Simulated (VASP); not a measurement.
Write the native input for VASP 6.6.1 that does the following.

* Task: single point
* Functional: PBEsol
* Potentials or basis: VASP PAW PBE potentials, release 64 (C)
* Cutoff: 600 eV
* k mesh: 9 × 9 × 9
* Occupations: gaussian, width 0.01 eV
* Spin: no spin polarisation
* Dipole correction: no
* Further INCAR settings: ALGO = Normal; EDIFF = 1e-06; NBANDS = 11

The structure of C lies in POSCAR:

```
C
1.0
    0.0198519884      1.7700320685      1.7700320685
    1.7700320685      0.0198519884      1.7700320685
    1.7700320685      1.7700320685      0.0198519884
C
2
Direct
    0.0001920955      0.0001920955      0.0001920955
    0.2498079045      0.2498079045      0.2498079045
```

These files were run (other wordings do the same):

INCAR

```
SYSTEM = C
PREC = Accurate
ENCUT = 600
EDIFF = 1E-6
ISMEAR = 0
SIGMA = 0.01
LREAL = .FALSE.
LASPH = .TRUE.
NELM = 120
ALGO = Normal
ISIF = 2
LWAVE = .FALSE.
LCHARG = .TRUE.
GGA = PS
LELF = .TRUE.
LVHAR = .TRUE.
NBANDS = 11
GGA_COMPAT = .FALSE.
```

KPOINTS

```
regular mesh
0
G
  9 9 9
  0 0 0
```

Potentials or basis: VASP PAW PBE potentials, release 64 (C).

Launch:

```console
$ cat potpaw_PBE.64/C/POTCAR > POTCAR
$ mpirun -np 1 vasp_std > vasp.out
```

It gave:

The pressure is 14.2 GPa. The largest force is 0.004 eV/Å and the band gap on the k mesh is 4.09 eV (least direct gap 5.29 eV).

Caveat: the cell stands under pressure; the PAW data sets were made with another functional, which shifts forces and pressure a little.

Wall time 17 s on 1 thread of Intel Xeon 8259CL, with other jobs on the host, peak memory 0.12 GiB.
